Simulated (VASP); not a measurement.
Here is a VASP 6.6.1 calculation.

INCAR

```
SYSTEM = Al2O3
ALGO = Normal
EDIFF = 1E-8
ENCUT = 600
GGA_COMPAT = .FALSE.
IBRION = 8
ISIF = 2
ISMEAR = 0
LASPH = .TRUE.
LCHARG = .TRUE.
LREAL = .FALSE.
LWAVE = .FALSE.
NBANDS = 20
NELM = 120
NSW = 1
PREC = Accurate
SIGMA = 0.01
```

KPOINTS

```
k-points
0
G
  8 8 4
  0 0 0
```

Contents of POSCAR:

```
Al2O3
1.0
    3.0174830000      0.0000000000      0.0000000000
   -1.5087410000      2.6132170000      0.0000000000
    0.0000000000      0.0000000000      7.5746360000
Al O
2 3
Direct
    0.0000000000      0.0000000000      0.2779510000
    0.0000000000      0.0000000000      0.7220490000
    0.3333333333      0.6666666667      0.1994540000
    0.6666666667      0.3333333333      0.8005460000
    0.0000000000      0.0000000000      0.5000000000
```

Potentials or basis: VASP PAW LDA potentials, release 64 (Al, O).

Run with:

```bash
$ cat potpaw_LDA.64/Al/POTCAR potpaw_LDA.64/O/POTCAR > POTCAR
$ mpirun -np 1 vasp_std > vasp.out
```

Problem. Estimate the highest phonon frequency at Γ, LO-TO splitting left out.

Solution. 1106 cm⁻¹.

Phonon frequencies in cm⁻¹ (negative: imaginary):
| q point | frequencies |
| --- | --- |
| (0.000, 0.000, 0.000) | 0 0 0 65 65 135 135 366 491 580 580 582 582 736 1106 |

Caveat: the cell stands under pressure or tension, which shifts response properties.

Run time: the LDA phonon run behind this took 9.4 min (wall time) on one MPI rank of AMD EPYC 9755. The host was shared with other jobs.
